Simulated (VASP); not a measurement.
Wanted: the native input for a VASP 6.6.1 run.

| Quantity | Value |
| --- | --- |
| Task | single point |
| Functional | r2SCAN |
| Potentials or basis | VASP PAW PBE potentials, release 64 (Si, C) |
| Cutoff | 520 eV |
| k mesh | 7 × 5 × 2 |
| Occupations | gaussian, width 0.05 eV |
| Spin | no spin polarisation |
| Dipole correction | no |
| Further INCAR settings | LREAL = Auto; ALGO = Normal; EDIFF = 1e-06; NBANDS = 46 |

The system is SiC.

```xyz
16
Lattice="1.5376 -2.6632 0.0000 0.0000 0.0000 -5.0482 9.6869 4.5274 0.0000" Properties=species:S:1:pos:R:3 pbc="T T T"
Si    8.4568    3.1071   -5.0249
Si    0.7688    0.4439   -5.0249
Si    3.8440    0.4439   -5.0249
Si    5.3816    3.1071   -5.0249
Si    9.9944    2.2193   -2.5008
Si    2.3064   -0.4439   -2.5008
Si    5.3816   -0.4439   -2.5008
Si    6.9192    2.2193   -2.5008
C     8.4568    3.1071   -3.1279
C     0.7688    0.4439   -3.1279
C     3.8440    0.4439   -3.1279
C     5.3816    3.1071   -3.1279
C     9.9944    2.2193   -0.6038
C     2.3064   -0.4439   -0.6038
C     5.3816   -0.4439   -0.6038
C     6.9192    2.2193   -0.6038
```

This cell differs from its parent crystal: the part above a cut slid along it.

These files were run (other wordings do the same):

POSCAR

```
SiC
1.0
    1.5375975033     -2.6631969973      0.0000000000
    0.0000000000      0.0000000000     -5.0481668562
    9.6868642708      4.5274348955      0.0000000000
Si C
8 8
Direct
    0.2500000000      0.9953971175      0.8333333333
   -0.0250000000      0.9953971175      0.0833333333
    0.4000000000      0.9953971175      0.3333333333
   -0.1750000000      0.9953971175      0.5833333333
    0.7250000000      0.4953971175      0.9166666667
    0.4500000000      0.4953971175      0.1666666667
    0.8750000000      0.4953971175      0.4166666667
    0.3000000000      0.4953971175      0.6666666667
    0.2500000000      0.6196028825      0.8333333333
   -0.0250000000      0.6196028825      0.0833333333
    0.4000000000      0.6196028825      0.3333333333
   -0.1750000000      0.6196028825      0.5833333333
    0.7250000000      0.1196028825      0.9166666667
    0.4500000000      0.1196028825      0.1666666667
    0.8750000000      0.1196028825      0.4166666667
    0.3000000000      0.1196028825      0.6666666667
```

INCAR.step1

```
SYSTEM = SiC
PREC = Accurate ; ENCUT = 520
ISMEAR = 0 ; SIGMA = 0.05
LREAL = Auto ; LASPH = .True.
NELM = 80 ; NBANDS = 46
GGA = PE ; ALGO = Normal
EDIFF = 1E-4 ; LWAVE = .True.
LCHARG = .False.
```

INCAR.step2

```
SYSTEM = SiC
PREC = Accurate ; ENCUT = 520
EDIFF = 1E-6 ; ISMEAR = 0
SIGMA = 0.05 ; LREAL = Auto
LASPH = .True. ; NELM = 80
ALGO = Normal ; ISIF = 2
LWAVE = .False. ; LCHARG = .False.
METAGGA = R2SCAN ; LMIXTAU = .True.
NBANDS = 46 ; ISTART = 1
```

KPOINTS

```
regular mesh
0
Gamma
  7 5 2
  0 0 0
```

Potentials or basis: VASP PAW PBE potentials, release 64 (Si, C).

Command:

```bash
$ cat potpaw_PBE.64/Si/POTCAR potpaw_PBE.64/C/POTCAR > POTCAR
$ cp INCAR.step1 INCAR
$ mpirun -np 1 vasp_std > vasp.out
$ cp INCAR.step2 INCAR
$ mpirun -np 1 vasp_std > vasp.out
```

It gave:

The pressure is -1.2 GPa. The largest force is 2.025 eV/Å. The band gap on the k mesh is 1.32 eV (least direct gap 2.16 eV).

Caveat: the cell differs from its parent crystal (the part above a cut slid along it); the stress differs along the axes, from -8 to 7 GPa; the PAW data sets were made with another functional, which shifts forces and pressure a little.

Wall time 18 min on 1 thread of Intel Xeon 8259CL (shared host), peak memory 0.35 GiB.
